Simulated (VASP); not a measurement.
Sr3Te, 4 atoms in the cell. Symmetry: Pm-3m, No. 221, cubic system. Conventional cell: a = 5.434 Å, b = 5.434 Å, c = 5.434 Å, α = 90.00°, β = 90.00°, γ = 90.00°. Sr (site symmetry 4/mmm) has 8 Sr at 3.84 Å and 4 Te at 3.84 Å within 5.0 Å. Te (site symmetry m-3m) has 12 Sr at 3.84 Å within 5.0 Å. 

- Program: VASP 6.6.1
- Task: single point
- Functional: PBE
- Potentials or basis: VASP PAW PBE potentials, release 64 (Sr_sv, Te)
- Cutoff: 520 eV
- k mesh: 4 × 4 × 4
- Occupations: gaussian, width 0.1 eV
- Spin: no spin polarisation
- Dipole correction: no
- Further INCAR settings: ALGO = Normal; EDIFF = 1e-06; NBANDS = 26

Potentials or basis: VASP PAW PBE potentials, release 64 (Sr_sv, Te).

The run is started by

```console
$ cat potpaw_PBE.64/Sr_sv/POTCAR potpaw_PBE.64/Te/POTCAR > POTCAR
$ mpirun -np 1 vasp_std > vasp.out
```

Hardware: 1 thread of Intel Xeon 6975P-C, with other jobs on the host.

Question: Estimate the wall time of this run.

Answer: It took 32 s on 1 thread of Intel Xeon 6975P-C (shared host), peak memory 0.25 GiB. Counts: scf iterations 11, k points 10.
